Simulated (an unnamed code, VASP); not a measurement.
Two plane-wave programs on HC18F

```
C F H
1.0
     7.39800    0.00000    0.00000
    -3.69900    6.40686    0.00000
     0.00000    0.00000   11.00000
C F H
18 1 1
Direct
  0.99192 0.99577 0.08594
  0.21333 0.10482 0.08586
  0.99175 0.32896 0.08585
  0.21326 0.43782 0.08591
  0.99171 0.66230 0.08600
  0.21321 0.77168 0.08604
  0.32517 0.99589 0.08582
  0.54681 0.10493 0.08576
  0.32522 0.32893 0.08587
  0.54679 0.43812 0.08598
  0.32521 0.66234 0.08637
  0.54714 0.77169 0.08600
  0.65870 0.99584 0.08580
  0.88014 0.10482 0.08586
  0.65856 0.32905 0.08595
  0.88000 0.43813 0.08595
  0.65860 0.66232 0.08602
  0.88016 0.77164 0.08597
  0.34273 0.71087 0.37001
  0.33690 0.69968 0.28487
```

Alike in both runs: functional PBE; dispersion D3(BJ); k mesh 2 × 2 × 1; occupations gaussian, width 0.02 eV; no spin polarisation.

The unnamed code relaxed the structure, and its values are those at the end. VASP's run is a single point on that final structure, the one shown.

|  | VASP | unnamed code |
| --- | --- | --- |
| version | VASP 6.6.1 | unnamed code |
| potentials or method | VASP PAW PBE potentials, release 64 (C_h, F_h, H_h) | scalar-relativistic, plane waves, PAW |
| plane-wave cutoff (eV) | 1010 | 420 |
| valence electrons in the cell | 80 | 80 |

```tsv
	VASP	unnamed code	unnamed code less VASP
rms of the force components (eV/Å)	0.003	0.003	+0.0003
```

The unnamed code's warnings: xc potential rough in thin density.

The k mesh is coarse, so the values compare programs but aren't converged.

Cost of the runs:

- unnamed code: 155 s of wall time on 1 thread of an AMD EPYC 7B13 (Zen 3), started by `dft run input.yaml --threads 1 --pin off --max-ram 3072MiB --backend cpu --events-out ev --progress --plain --runs-dir out`.

Each time is that of a single run on a shared host, so it is rough. The unnamed code's time covers its whole relaxation, of 27 steps. The unnamed code was a development build. These times show the scale of the cost.
